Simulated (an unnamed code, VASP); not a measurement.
## Te2Pb in VASP and in the unnamed code

```
Pb Te
1.0
    -3.36105    3.36105    5.39713
     3.36105   -3.36105    5.39713
     3.36105    3.36105   -5.39713
Pb Te
2 4
Direct
  0.75000 0.25000 0.50000
  0.00000 0.00000 0.00000
  0.64003 0.62500 0.51503
  0.37500 0.89003 0.01503
  0.87500 0.35997 0.98497
  0.10997 0.12500 0.48497
```

Alike in both runs: task single point; functional PBE; k mesh 4 × 4 × 4; occupations gaussian, width 0.1 eV; no spin polarisation.

|  | VASP | unnamed code |
| --- | --- | --- |
| version | VASP 6.6.1 | unnamed code |
| potentials or method | VASP PAW PBE potentials, release 64 (Pb_d, Te), cutoff 520 eV | scalar-relativistic, plane waves, PAW |
| valence electrons in the cell | 52 | 92 |

|  | VASP | unnamed code | unnamed code less VASP |
| --- | --- | --- | --- |
| gap on the k mesh at the Fermi level (eV) | 0.88 | 0.88 | -0.001 |
| least direct gap on the mesh (eV) | 0.98 | 1.00 | +0.020 |
| pressure (GPa) | 8.8 | 8.8 | 0.00 |
| traceless stress, the component that is largest in VASP (GPa) | -2.04 | -2.03 | +0.014 |
| rms of the force components (eV/Å) | 1.063 | 1.060 | -0.0033 |

Atom by atom the forces differ by 0.003 eV/Å (rms over components). VASP's potentials hold 52 valence electrons a cell and the unnamed code's 92, so a difference there can come from the potentials and not from the codes.

Spin-orbit coupling is off throughout.

Run times:

- unnamed code: 13 s of wall time on 1 thread of an Arm Neoverse V1, started by `dft run input.yaml --threads 1 --pin off --max-ram 2560MiB --backend cpu --events-out ev --progress --plain --runs-dir out`.

Each run was timed once on a host shared with other jobs, which can slow it. A time includes anything else that the run computed. The unnamed code was a development build.
